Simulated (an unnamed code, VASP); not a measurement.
## Be in VASP and in the unnamed code

The input POSCAR:

```
Be
1.0
    2.2645998697      0.0000000000      0.0000000000
   -1.1322999349      1.9612010165      0.0000000000
    0.0000000000      0.0000000000      3.5612588026
Be
2
Direct
    0.3333333333      0.6666666667      0.2500000000
    0.6666666667      0.3333333333      0.7500000000
```

The input INCAR.step1:

```
ALGO = Normal
EDIFF = 1E-4
ENCUT = 520
GGA = PE
ISMEAR = -1
LASPH = T
LCHARG = F
LREAL = F
LWAVE = T
NBANDS = 9
NELM = 80
PREC = Accurate
SIGMA = 0.1
```

The input INCAR.step2:

```
ALGO = Normal
EDIFF = 1E-7
ENCUT = 520
ISIF = 2
ISMEAR = -1
ISTART = 1
LASPH = T
LCHARG = F
LMIXTAU = T
LREAL = F
LWAVE = F
METAGGA = R2SCAN
NBANDS = 9
NELM = 80
PREC = Accurate
SIGMA = 0.1
```

File KPOINTS:

```
k-points
0
Gamma
  26 26 15
```

Input for the unnamed code:

```yaml
crystal:
  lattice:
    - [2.2645998697, 0.0, 0.0]
    - [-1.1322999349, 1.9612010165, 0.0]
    - [0.0, 0.0, 3.5612588026]
  atoms:
    - { symbol: Be, position: [0.3333333333, 0.6666666667, 0.25] }
    - { symbol: Be, position: [0.6666666667, 0.3333333333, 0.75] }
hamiltonian:
  xc: r2scan
  pseudopotentials:
    kind: paw
    paw:
      Be: "pseudopotentials/Be.paw"
basis:
  ecutwfc: 500
  fft_grid_basis: typed
kpoints:
  mp_grid: { grid: [26, 26, 15], shift: [0, 0, 0] }
magnetization:
  spin_polarized: false
scf:
  occupations: { method: fermi_dirac, width: 0.1 }
  lower_state_search: "off"
output:
  stress: true
  write_density: true
  write_potential: true
  elf: true
  volumetric_format: npy
```

Alike in both runs: task single point; functional r2SCAN; k mesh 26 × 26 × 15; occupations fermi-dirac, width 0.1 eV; no spin polarisation.

|  | VASP | unnamed code |
| --- | --- | --- |
| version | VASP 6.6.1 | unnamed code |
| potentials or method | VASP PAW PBE potentials, release 64 (Be) | plane waves (500 eV) with PAW, scalar-relativistic |
| plane-wave cutoff (eV) | 520 | 500 |
| valence electrons in the cell | 4 | 4 |

VASP gave:

```
pressure (GPa)                                                : 0.2
traceless stress, the component that is largest in VASP (GPa) : 0.88
```

**Question.** Which values does the unnamed code return?

**Answer.** Pressure (GPa): 0.0; traceless stress, the component that is largest in VASP (GPa): 0.81.

VASP's potentials were made for PBE, not for r2SCAN.

Run times:

|  | VASP | unnamed code |
| --- | --- | --- |
| wall time | not given | 5.3 s |
| run on | 1 core | 2 threads |
| processor | Intel Xeon Platinum 8488C (Sapphire Rapids) | Arm Neoverse V1 |
| launch command | `mpirun -np 1 vasp_std > vasp.out` | `dft run input.yaml --threads 2 --pin off --max-ram 5120MiB --backend cpu --events-out ev --progress --plain --runs-dir out` |

Each run was timed once on a shared host, so it is rough. A run may also have computed things that aren't shown. The unnamed code was a development build. These times show the scale of the cost.
